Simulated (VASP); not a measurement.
# Al6N6O (a cell with a defect) in VASP: single point with PBE

Aim: the single point of Al6N6O (a cell with a defect) with PBE.

Program: VASP 6.6.1. These are calculated values, not measurements. Logs are shortened: lines on timing, memory, paths and dates and some standing lists are left out, and cuts for length are marked.

### Step 1. The cell of the first run

The cell holds a defect, 13 atoms: a = 5.421 Å, b = 5.421 Å, c = 5.913 Å, α = 62.72°, β = 62.72°, γ = 60.00°.

### Step 2. Single point, PBE

INCAR reads:

```
ALGO     = Normal         # electronic algorithm
EDIFF    = 1E-6           # SCF threshold, eV
ENCUT    = 520            # plane-wave cutoff, eV
GGA      = PE             # functional
GGA_COMPAT= F            
ISIF     = 2              # what is computed and relaxed
ISMEAR   = 0              # smearing method
LASPH    = T              # aspherical terms in the spheres
LCHARG   = F              # write CHGCAR
LREAL    = F              # projectors in reciprocal space
LWAVE    = F              # write WAVECAR
NBANDS   = 39             # bands
NELECT   = 56.0         
NELM     = 120            # most SCF steps
PREC     = Accurate       # precision mode
SIGMA    = 0.05           # smearing width, eV
```

KPOINTS reads:

```
k-points
0
Gamma
  6 6 4
```

POSCAR reads:

```
Al6N6O
1.0
    0.0000000000      5.4209177894      0.0000000000
    4.6946525174      2.7104588947      0.0000000000
    1.5648841725      2.7104588947     -5.0173032437
Al N O
6 6 1
Direct
    0.3339095018      0.0005761684      0.9982714947
    0.6672428351      0.3339095018      0.9982714947
    0.0005761684      0.6672428351      0.9982714947
    0.1672428351      0.5005761684      0.4982714947
    0.5005761684      0.8339095018      0.4982714947
    0.8339095018      0.1672428351      0.4982714947
    0.4610904982      0.1277571649      0.6167285053
    0.7944238316      0.4610904982      0.6167285053
    0.1277571649      0.7944238316      0.6167285053
    0.2944238316      0.6277571649      0.1167285053
    0.6277571649      0.9610904982      0.1167285053
    0.9610904982      0.2944238316      0.1167285053
   -0.1660904982      0.8338621203      0.4982714947
```

Potentials or basis: VASP PAW PBE potentials, release 64 (Al, N, O).

Launch:

```sh
cat potpaw_PBE.64/Al/POTCAR potpaw_PBE.64/N/POTCAR potpaw_PBE.64/O/POTCAR > POTCAR
mpirun -np 1 vasp_std > vasp.out
```

OUTCAR:

```text
EDIFF = 1E-6
   ENCUT = 520
   GGA = PE
   ISIF = 2
   ISMEAR = 0
   LASPH = T
   LREAL = F
   NELECT = 56.0
   NELM = 120
   PREC = Accurate

 ion  position               nearest neighbor table
   1  0.334  0.001  0.998-  10 1.90  11 1.90  12 1.90   7 1.91   5 3.09   5 3.09   4 3.09   4 3.09
                             6 3.09   6 3.09   2 3.13   3 3.13   3 3.13   2 3.13   3 3.13   2 3.13
   2  0.667  0.334  0.998-  10 1.90  12 1.90  11 1.90   8 1.91   4 3.09   4 3.09   5 3.09   5 3.09
                             6 3.09   6 3.09   1 3.13   3 3.13   3 3.13   3 3.13   1 3.13   1 3.13
   3  0.001  0.667  0.998-  12 1.90  11 1.90  10 1.90   9 1.91   6 3.09   6 3.09   4 3.09   5 3.09
                             4 3.09   5 3.09   2 3.13   1 3.13   1 3.13   2 3.13   2 3.13   1 3.13
   4  0.167  0.501  0.498-  13 1.81   7 1.90   8 1.90   9 1.90  10 1.91   2 3.09   2 3.09   1 3.09
                             1 3.09   3 3.09   3 3.09   5 3.13   6 3.13   6 3.13   5 3.13   5 3.13
   5  0.501  0.834  0.498-  13 1.81   7 1.90   9 1.90   8 1.90  11 1.91   1 3.09   1 3.09   2 3.09
                             2 3.09   3 3.09   3 3.09   4 3.13   6 3.13   6 3.13   4 3.13   6 3.13
   6  0.834  0.167  0.498-  13 1.81   9 1.90   8 1.90   7 1.90  12 1.91   3 3.09   3 3.09   1 3.09
                             2 3.09   1 3.09   2 3.09   5 3.13   4 3.13   4 3.13   5 3.13   5 3.13
   7  0.461  0.128  0.617-   4 1.90   5 1.90   6 1.90   1 1.91
   8  0.794  0.461  0.617-   6 1.90   4 1.90   5 1.90   2 1.91
   9  0.128  0.794  0.617-   6 1.90   5 1.90   4 1.90   3 1.91
  10  0.294  0.628  0.117-   1 1.90   2 1.90   3 1.90   4 1.91
  11  0.628  0.961  0.117-   3 1.90   1 1.90   2 1.90   5 1.91
  12  0.961  0.294  0.117-   3 1.90   2 1.90   1 1.90   6 1.91
  13  0.834  0.834  0.498-   4 1.81   5 1.81   6 1.81

  LATTYP: Found a trigonal (rhomboedric) cell.
 ALAT       =     5.9134407693
 COS(alpha) =     0.5798202250

  Lattice vectors:

 A1 = (   1.5648841725,  -2.7104588947,  -5.0173032437)
 A2 = (  -3.1297683449,  -0.0000000000,  -5.0173032437)
 A3 = (   1.5648841725,   2.7104588947,  -5.0173032437)

Analysis of symmetry for initial positions (statically):
=====================================================================
 Subroutine PRICEL returns:
 Original cell was already a primitive cell.

 Routine SETGRP: Setting up the symmetry group for a
 trigonal (rhombohedral) supercell.

 Subroutine GETGRP returns: Found  1 space group operations
 (whereof  1 operations were pure point group operations)
 out of a pool of 12 trial point group operations.

The static configuration has the point symmetry C_1 .

Analysis of symmetry for dynamics (positions and initial velocities):
=====================================================================
[... 173 lines left out ...]
     AMIX     =   0.40;   BMIX     =  1.00
     AMIX_MAG =   1.60;   BMIX_MAG =  1.00
  volume/ion in A,a.u.               =       9.82        66.28
  Fermi-wavevector in a.u.,A,eV,Ry     =   1.243814  2.350467 21.049196  1.547072
  Thomas-Fermi vector in A             =   2.378108
   LORBIT       =      0    0 simple, 1 ext, 2 COOP (PROOUT), +10 PAW based schemes
   GGA     = PE    functional components
   LHFCALC =     F    Hartree Fock is set to
   AEXX    =    0.0000 exact exchange contribution
   IVDW    =     0    specifies the selected vdW correction
   LEPSILON=     F    determine dielectric tensor
   LRPA    =     F    only Hartree local field effects (RPA)
 non-spin polarized calculation
 Gauss-broadening in eV      SIGMA  =   0.05
  energy-cutoff  :      520.00
  volume of cell :      127.69
 maximum number of plane-waves:      3468
   NGX = 21   NGY = 21   NGZ = 21

 number of electron      56.0000001 magnetization

 Free energy of the ion-electron system (eV)
  ---------------------------------------------------
  ext. energy  EPLUGINS =         0.00000000
  ---------------------------------------------------
  free energy    TOTEN  =       -70.91217286 eV

  energy without entropy =      -70.91217286  energy(sigma->0) =      -70.91217286

 E-fermi :   9.9355     XC(G=0): -11.3567

 val. band max:        9.6890050186   @ k =   0.5000   0.5000   0.0000
 cond. band min:      10.3437450626   @ k =   0.0000   0.0000   0.0000
 fundamental gap:      0.6547400440
 Fermi energy:         9.9355303373

 k-point     1 :       0.0000    0.0000    0.0000
  band No.  band energies     occupation
      1     -10.9234      2.00000
      2      -8.1716      2.00000
      3      -6.8190      2.00000
      4      -6.8189      2.00000
      5      -6.0965      2.00000
      6      -6.0963      2.00000
[... 997 lines left out ...]
     38      15.7115      0.00000
     39      15.9775      0.00000

 [... further k-points ...]

------------------------ aborting loop because EDIFF is reached ----------------------------------------

  FORCE on cell =-STRESS in cart. coord.  units (eV):
  Direction    XX          YY          ZZ          XY          YZ          ZX
  --------------------------------------------------------------------------------------
  -------------------------------------------------------------------------------------
  Total       45.6249450     45.6208999     29.4577152      0.0039827      0.0016006      0.0033209
  in kB      572.4879006    572.4371442    369.6264302      0.0499736      0.0200839      0.0416697
  external PRESSURE =     504.8504917 kB  Pullay stress =       0.0000000 kB

 VOLUME and BASIS-vectors are now :
 -----------------------------------------------------------------------------
  energy-cutoff  :      520.00
  volume of cell :      127.69
      direct lattice vectors                 reciprocal lattice vectors
     0.000000000  5.420917789  0.000000000    -0.106504155  0.184470608  0.066436752
     4.694652517  2.710458895  0.000000000     0.213008310  0.000000000  0.066436752
     1.564884173  2.710458895 -5.017303244     0.000000000  0.000000000 -0.199310257

 POSITION                                       TOTAL-FORCE (eV/Angst)
 -----------------------------------------------------------------------------------
      1.56488      4.51743     -5.00863         0.271824     -0.314228      1.130303
      3.12977      7.22789     -5.00863        -0.408610     -0.078441      1.130754
      4.69465      4.51743     -5.00863         0.136695      0.392662      1.130208
      3.12977      3.61395     -2.49998         1.336335     -0.736081     -0.749641
      4.69465      6.32440     -2.49998        -0.030803      1.525232     -0.749572
      1.56488      6.32440     -2.49998        -1.308923     -0.791102     -0.750077
      1.56488      4.51743     -3.09431         7.296642     -4.304226     -2.912908
      3.12977      7.22789     -3.09431        -7.381647     -4.169676     -2.916033
      4.69465      4.51743     -3.09431         0.080238      8.471471     -2.912940
      3.12977      3.61395     -0.58566        -0.909522      0.794634      0.449248
      4.69465      6.32440     -0.58566        -0.233607     -1.185246      0.448810
      1.56488      6.32440     -0.58566         1.142482      0.390151      0.448819
      4.69443      8.13125     -2.49998         0.008896      0.004850      6.253029
 -----------------------------------------------------------------------------------
    total drift:                               -0.000019     -0.000023      0.001928

  FREE ENERGIE OF THE ION-ELECTRON SYSTEM (eV)
  ---------------------------------------------------
  free  energy   TOTEN  =       -70.9121728582 eV

  energy  without entropy=      -70.9121728582  energy(sigma->0) =      -70.91217286
```

Wall time 8.7 min (1 thread of Oxide Virtual Turin-like, shared host); peak memory 0.41 GiB.

Results:

| Property | Result |
| --- | --- |
| Free energy | -70.9122 eV |
| Largest force | 8.965 eV/Å |

Forces in eV/Å, atoms in the order of the input:
```
Al   0.272 -0.314  1.130
Al  -0.409 -0.078  1.131
Al   0.137  0.393  1.130
Al   1.336 -0.736 -0.750
Al  -0.031  1.525 -0.750
Al  -1.309 -0.791 -0.750
N    7.297 -4.304 -2.913
N   -7.382 -4.170 -2.916
N    0.080  8.471 -2.913
N   -0.910  0.795  0.449
N   -0.234 -1.185  0.449
N    1.142  0.390  0.449
O    0.009  0.005  6.253
```

Caveat: the cell carries a net charge on a neutralising background, which shifts energy and pressure; the cell is charged against a uniform background, so pressure and absolute levels hang on convention.
